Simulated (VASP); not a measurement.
# InP in VASP: a series of runs, part 2 of 2

VASP 6.6.1.

### 4 Single point, PBE+D3(BJ)

File INCAR:

```
SYSTEM = InP
ALGO     = Normal         ! electronic algorithm
DIPOL    = 0.5 0.5 0.396
EDIFF    = 1E-6           ! SCF threshold, eV
ENCUT    = 400            ! plane-wave cutoff, eV
GGA      = PE             ! functional
GGA_COMPAT= .False.      
IDIPOL   = 3            
ISIF     = 2              ! what is computed and relaxed
ISMEAR   = 0              ! smearing method
IVDW     = 12             ! dispersion correction
LASPH    = .True.         ! aspherical terms in the spheres
LCHARG   = .False.        ! write CHGCAR
LDIPOL   = .True.       
LREAL    = .False.        ! projectors in reciprocal space
LWAVE    = .False.        ! write WAVECAR
NBANDS   = 26             ! bands
NELM     = 120            ! most SCF steps
NELMDL   = -8           
PREC     = Accurate       ! precision mode
SIGMA    = 0.05           ! smearing width, eV
```

File KPOINTS:

```
k-points
0
Gamma
  9 9 1
  0 0 0
```

File POSCAR:

```
InP
1.0
    4.2027845881      0.0000000000      0.0000000000
   -2.1013922941      3.6397182199      0.0000000000
    0.0000000000      0.0000000000     18.5084778349
In P
2 2
Direct
    0.3333333333      0.6666666667      0.2703754983
    0.0000000000      1.0000000000      0.5493956837
    0.6666666667      0.3333333333      0.2431318253
    0.3333333333      0.6666666667      0.5221520108
```

Potentials or basis: VASP PAW PBE potentials, release 64 (In_d, P).

Run with:

```console
> cat potpaw_PBE.64/In_d/POTCAR potpaw_PBE.64/P/POTCAR > POTCAR
> mpirun -np 1 vasp_std > vasp.out
```

OUTCAR:

```text
SYSTEM = InP
   EDIFF = 1E-6
   ENCUT = 400
   GGA = PE
   ISIF = 2
   ISMEAR = 0
   IVDW = 12
   LASPH = .True.
   LREAL = .False.
   NELM = 120
   NELMDL = -8
   PREC = Accurate
 IVDW          = 12

 ion  position               nearest neighbor table
   1  0.333  0.667  0.270-   3 2.48   3 2.48   3 2.48
   2  0.000  0.000  0.549-   4 2.48   4 2.48   4 2.48
   3  0.667  0.333  0.243-   1 2.48   1 2.48   1 2.48
   4  0.333  0.667  0.522-   2 2.48   2 2.48   2 2.48

[... 542 lines left out ...]
  Direction    XX          YY          ZZ          XY          YZ          ZX
  --------------------------------------------------------------------------------------
  -------------------------------------------------------------------------------------
  Total      -0.12135    -0.12135    -0.59000     0.00000     0.00000     0.00000
  in kB      -0.68673    -0.68673    -3.33878     0.00000     0.00000     0.00000
  external pressure =       -1.57 kB  Pullay stress =        0.00 kB

 VOLUME and BASIS-vectors are now :
 -----------------------------------------------------------------------------
  energy-cutoff  :      400.00
  volume of cell :      283.12
      direct lattice vectors                 reciprocal lattice vectors
     4.202784588  0.000000000  0.000000000     0.237937486  0.137373272  0.000000000
    -2.101392294  3.639718220  0.000000000     0.000000000  0.274746543  0.000000000
     0.000000000  0.000000000 18.508477835     0.000000000  0.000000000  0.054029295

 POSITION                                       TOTAL-FORCE (eV/Angst)
 -----------------------------------------------------------------------------------
     -0.00000      2.42648      5.00424         0.000000      0.000000      0.088357
      0.00000      0.00000     10.16848        -0.000000      0.000000     -0.050003
      2.10139      1.21324      4.50000        -0.000000     -0.000000      0.022169
     -0.00000      2.42648      9.66424         0.000000      0.000000     -0.060524
 -----------------------------------------------------------------------------------
    total drift:                                0.000001     -0.000002      0.000330

  FREE ENERGIE OF THE ION-ELECTRON SYSTEM (eV)
  ---------------------------------------------------
  free  energy   TOTEN  =       -15.7349547599 eV

  energy  without entropy=      -15.7347435400  energy(sigma->0) =      -15.73484915

 vacuum level on the upper side and lower side of the slab         2.392         4.483
```

OSZICAR:

```text
N       E                     dE             d eps       ncg     rms          rms(c)
DAV:   1     0.250344320570E+03    0.25034E+03   -0.13485E+04   664   0.973E+02
DAV:   2     0.855182664243E+01   -0.24179E+03   -0.23589E+03   700   0.273E+02
DAV:   3    -0.155582198971E+02   -0.24110E+02   -0.23975E+02   806   0.113E+02
[... 17 lines left out ...]
DAV:  21    -0.151096654254E+02   -0.76012E-04   -0.18990E-06   586   0.528E-03    0.271E-03
DAV:  22    -0.151096986683E+02   -0.33243E-04   -0.63421E-07   572   0.341E-03    0.295E-03
DAV:  23    -0.151097191753E+02   -0.20507E-04   -0.76552E-07   552   0.290E-03    0.217E-03
DAV:  24    -0.151097251311E+02   -0.59558E-05   -0.28313E-07   520   0.178E-03    0.245E-03
DAV:  25    -0.151097253979E+02   -0.26682E-06   -0.31681E-08   574   0.110E-03
   1 F= -.15734955E+02 E0= -.15734849E+02  d E =-.211220E-03
```

stdout:

```text
POSCAR found type information on POSCAR InP
 POSCAR found :  2 types and       4 ions
 scaLAPACK will be used
 LDA part: xc-table for (Slater+PW92), standard interpolation
 POSCAR, INCAR and KPOINTS ok, starting setup
 FFT: planning ... GRIDC
 FFT: planning ... GRID_SOFT
 FFT: planning ... GRID
 WAVECAR not read
 entering main loop
```

Run time: 74 s. Hardware: 1 thread of Intel Xeon Platinum 8488C (Sapphire Rapids), shared host; peak memory 0.31 GiB.

Results:

```yaml
Free_energy: -15.7350 eV
Largest_force: 0.088 eV/Å
Band_gap_on_the_k_mesh: 0.12 eV (least direct gap 0.28 eV)
Dispersion_energy_per_atom: -0.156 eV
```

Forces on the atoms (eV/Å):
```
In   0.000  0.000  0.088
In   0.000  0.000 -0.050
P    0.000  0.000  0.022
P    0.000  0.000 -0.061
```

Levels at points of the mesh, in eV from the valence-band top:
| k point | band 15 | band 16 | band 17 | band 18 | band 19 | band 20 | band 21 | band 22 |
| --- | --- | --- | --- | --- | --- | --- | --- | --- |
| (0.00, 0.00, 0.00) | -1.21 | -1.21 | -0.16 | -0.16 | 0.12 | 1.17 | 2.49 | 3.90 |

Caveat: semilocal functionals underestimate gaps, and a narrow one can read as zero; spin-orbit coupling is left out, which moves the levels of the heavy elements.

### 5 Overview

| cell | gap on the mesh (eV) | largest force (eV/Å) |
| --- | --- | --- |
| as given, atomic positions A | 0.09 | 0.31 |
| as given, atomic positions B | 0.09 | 0.19 |
| as given, atomic positions C | 0.12 | 0.09 |

Alike in all rows: task single point; level PBE+D3(BJ); potentials or basis VASP PAW PBE potentials, release 64 (In_d, P); no spin polarisation; k mesh 9 × 9 × 1; cutoff (eV) 400; smearing gaussian 0.05 eV.

Caveats: semilocal functionals underestimate gaps, and a narrow one can read as zero; spin-orbit coupling is left out, which moves the levels of the heavy elements.

Absolute energies hang on the potentials; compare differences alone.
